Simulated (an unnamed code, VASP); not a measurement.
PtSe: VASP beside the unnamed code

Contents of POSCAR:

```
PtSe
1.0
    3.7018703300      0.0000000000      0.0000000000
   -1.8509351600      3.2059137500      0.0000000000
    0.0000000000      0.0000000000      3.6128420300
Pt Se
1 1
Direct
    0.0000000000      0.0000000000      0.0000000000
    0.6666666667      0.3333333333      0.5000000000
```

File INCAR.step1:

```
  PREC = Accurate
  ENCUT = 400
  EDIFF = 1E-5
  ISMEAR = -1
  SIGMA = 0.05
  LREAL = F
  LASPH = T
  NELM = 120
  ALGO = Normal
  ISIF = 2
  LWAVE = T
  LCHARG = F
  GGA = PE
  NBANDS = 15
  GGA_COMPAT = F
```

Contents of INCAR.step2:

```
  PREC = Accurate
  ENCUT = 400
  EDIFF = 1E-6
  ISMEAR = -1
  SIGMA = 0.05
  LREAL = F
  LASPH = T
  NELM = 120
  ALGO = Normal
  ISIF = 2
  LWAVE = F
  LCHARG = F
  GGA = PE
  LHFCALC = T
  AEXX = 0.3
  HFSCREEN = 0.2
  PRECFOCK = Normal
  ISTART = 1
  NBANDS = 15
  GGA_COMPAT = F
```

KPOINTS

```
Automatic mesh
0
Gamma
  4 4 4
```

File input:

```
crystal:
  lattice:
    - [3.70187033, 0.0, 0.0]
    - [-1.85093516, 3.20591375, 0.0]
    - [0.0, 0.0, 3.61284203]
  atoms:
    - { symbol: Pt, position: [0.0, 0.0, 0.0] }
    - { symbol: Se, position: [0.6666666667, 0.3333333333, 0.5] }
hamiltonian:
  xc: { exchange: pbe, correlation: pbe, exx: { coeff: 0.3, omega: 0.2 } }
  pseudopotentials: { kind: paw }
kpoints:
  mp_grid: { grid: [4, 4, 4] }
scf:
  occupations: { method: fermi_dirac, width: 0.05 }
output:
  forces: true
  stress: true
  eigenvalues: true
```

Alike in both runs: task single point; functional PBE-based screened hybrid with a share of 0.3 of exact exchange and HFSCREEN = 0.2; k mesh 4 × 4 × 4; occupations fermi-dirac, width 0.05 eV; no spin polarisation.

|  | VASP | unnamed code |
| --- | --- | --- |
| version | VASP 6.6.1 | unnamed code |
| potentials or method | VASP PAW PBE potentials, release 64 (Pt, Se) | unnamed-code PAW |
| plane-wave cutoff (eV) | 400 | 420 |
| valence electrons in the cell | 16 | 34 |

```csv
,VASP,unnamed code,unnamed code less VASP
gap on the k mesh at the Fermi level (eV),none,none,-
pressure (GPa),-16.3,-16.2,+0.16
"traceless stress, the component that is largest in VASP (GPa)",-3.93,-3.91,+0.020
```

VASP's potentials were made for PBE, not for PBE-based screened hybrid. A gap of «none» marks a metal or a gap that the smearing closes. VASP's potentials hold 16 valence electrons a cell and the unnamed code's 34, so a difference there can come from the potentials and not from the codes.

The k mesh is coarse, so the values compare programs but aren't converged. Neither program's run includes spin-orbit coupling.

How long it took:

|  | VASP | unnamed code |
| --- | --- | --- |
| wall time | not given | 16 s |
| run on | 1 core | 2 threads |
| processor | Intel Xeon Platinum 8488C (Sapphire Rapids) | AMD EPYC 7R13 (Zen 3) |
| GPUs | none | 1 NVIDIA H100 GPU |
| launch command | `mpirun -np 1 vasp_std > vasp.out` | not recorded |

Each run was timed once on a host shared with other jobs, which can slow it. A run may also have computed things that aren't shown. The unnamed code was a development build. These times show the scale of the cost.
